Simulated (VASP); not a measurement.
Here is a VASP 6.6.1 calculation.

The input INCAR:

```
SYSTEM = Al14InN16
ALGO     = Normal         ! electronic algorithm
EDIFF    = 1E-6           ! SCF threshold, eV
ENCUT    = 520            ! plane-wave cutoff, eV
GGA      = PE             ! functional
GGA_COMPAT= .FALSE.      
ISIF     = 2              ! what is computed and relaxed
ISMEAR   = -1             ! smearing method
LASPH    = .TRUE.         ! aspherical terms in the spheres
LCHARG   = .FALSE.        ! write CHGCAR
LREAL    = Auto         
LWAVE    = .FALSE.        ! write WAVECAR
NBANDS   = 88             ! bands
NELECT   = 138.0        
NELM     = 120            ! most SCF steps
PREC     = Accurate       ! precision mode
SIGMA    = 0.01           ! smearing width, eV
```

Contents of KPOINTS:

```
k-points
0
G
  1 1 1
  0 0 0
```

The input POSCAR:

```
Al14InN16
1.0
    6.2595139100      0.0000000600      0.0000000000
   -3.1297570100      5.4208980300      0.0000000000
    0.0000000000      0.0000000000     10.0348065900
In N Al
1 16 14
Direct
    0.2427858583      0.2566954733      0.3490350281
    0.3568273836      0.1434529804      0.5142887363
    0.1431966809      0.3572579637      0.1696013754
    0.3398731854      0.1606252276      0.9319635527
    0.1702982242      0.3298329871      0.7506148656
    0.3465646328      0.6713457732      0.4174469097
    0.1461481012      0.8373774910      0.1849919063
    0.3373704835      0.6812682990      0.9457946115
    0.1610666265      0.8087892386      0.6942784535
    0.8288652437      0.1532478467      0.4172105324
    0.6646662062      0.3547318082      0.1841458511
    0.8189689855      0.1621511687      0.9457993948
    0.6915104193      0.3388359177      0.6944305241
    0.8390222194      0.6606069566      0.4431638976
    0.6613233281      0.8380655632      0.1859952141
    0.8274068770      0.6730240876      0.9352319764
    0.6657359614      0.8339872720      0.6829139096
    0.3382372093      0.1619073030      0.7234836003
    0.1684976238      0.3317101668      0.9730668860
    0.3220381712      0.6898316404      0.2302022445
    0.1735006352      0.8039249153      0.5018104689
    0.3354047302      0.6631130045      0.7552254179
    0.1656120109      0.8452824541      1.0002457855
    0.8103173071      0.1777487689      0.2298246587
    0.6962104686      0.3263403865      0.5018370763
    0.8369718405      0.1642465778      0.7552596985
    0.6554942687      0.3346919552      0.9998438844
    0.8295785269      0.6705377836      0.2418826888
    0.6680459441      0.8318047923      0.4846840800
    0.8345935037      0.6654432402      0.7461684421
    0.6635910814      0.8360373014      0.9990893108
```

Potentials or basis: VASP PAW PBE potentials, release 64 (In_d, N, Al).

Launch:

```bash
$ cat potpaw_PBE.64/In_d/POTCAR potpaw_PBE.64/N/POTCAR potpaw_PBE.64/Al/POTCAR > POTCAR
$ mpirun -np 1 vasp_gam > vasp.out
```

(1) Predict the largest force.

Answers

(1) 0.035 eV/Å.

Caveat: the k points lie up to 1.16 Å⁻¹ apart, too coarse for converged energies, forces and pressures; the cell carries a net charge on a neutralising background, which shifts energy and pressure.

Timing: the PBE single point behind this (31 atoms in its input) took 1.8 min of wall time on one MPI rank of Intel Xeon 8481C. The host was shared with other jobs, which can slow a run.
